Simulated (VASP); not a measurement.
Wanted: the native input for a VASP 6.6.1 run.

- Task: single point
- Functional: PBE
- Potentials or basis: VASP PAW PBE potentials, release 64 (Sr_sv, Ti_sv, Pd)
- Cutoff: 550 eV
- k mesh: 6 × 6 × 4
- Occupations: gaussian, width 0.1 eV
- Spin: no spin polarisation
- Dipole correction: no
- Second try: not_converged
- Further INCAR settings: ALGO = All; EDIFF = 1e-06; NBANDS = 40

The structure of Sr2TiPd3 lies in POSCAR:

```
Sr2TiPd3
1.0
    5.9467451915      0.0000000038      0.0000000000
   -2.9733725990      5.1500324038      0.0000000000
    0.0000000000      0.0000000000      4.7523401807
Sr Ti Pd
2 1 3
Direct
    0.3333333333      0.6666666667      0.5000796275
    0.6666666667      0.3333333333      0.4999203725
    0.0000000000      0.0000000000      0.5000000000
    0.5000000000      0.0000000000      0.0000000000
    0.0000000000      0.5000000000      0.0000000000
    0.5000000000      0.5000000000      0.0000000000
```

The cell was generated, and may not be a known phase.

The input as run:

INCAR

```
SYSTEM = Sr2TiPd3
ALGO = All
EDIFF = 1E-6
ENCUT = 550
GGA = PE
GGA_COMPAT = .FALSE.
ISEARCH = 1
ISIF = 2
ISMEAR = 0
KPAR = 4
LASPH = .TRUE.
LCHARG = .FALSE.
LREAL = .FALSE.
LWAVE = .FALSE.
NBANDS = 40
NELM = 300
PREC = Accurate
SIGMA = 0.1
```

KPOINTS

```
k-points
0
G
  6 6 4
  0 0 0
```

Potentials or basis: VASP PAW PBE potentials, release 64 (Sr_sv, Ti_sv, Pd).

Launch:

```sh
$ cat potpaw_PBE.64/Sr_sv/POTCAR potpaw_PBE.64/Ti_sv/POTCAR potpaw_PBE.64/Pd/POTCAR > POTCAR
$ mpirun -np 4 vasp_std > vasp.out
```

It gave:

* Pressure: 0.4 GPa
* Band gap on the k mesh: zero (bands 31 and 32 overlap by 0.76 eV)

It took 2.7 min on 4 MPI ranks on Intel(R) Xeon(R) Platinum 8375C CPU @ 2.90GHz (Ice Lake) (shared host), peak memory 0.48 GiB a rank.
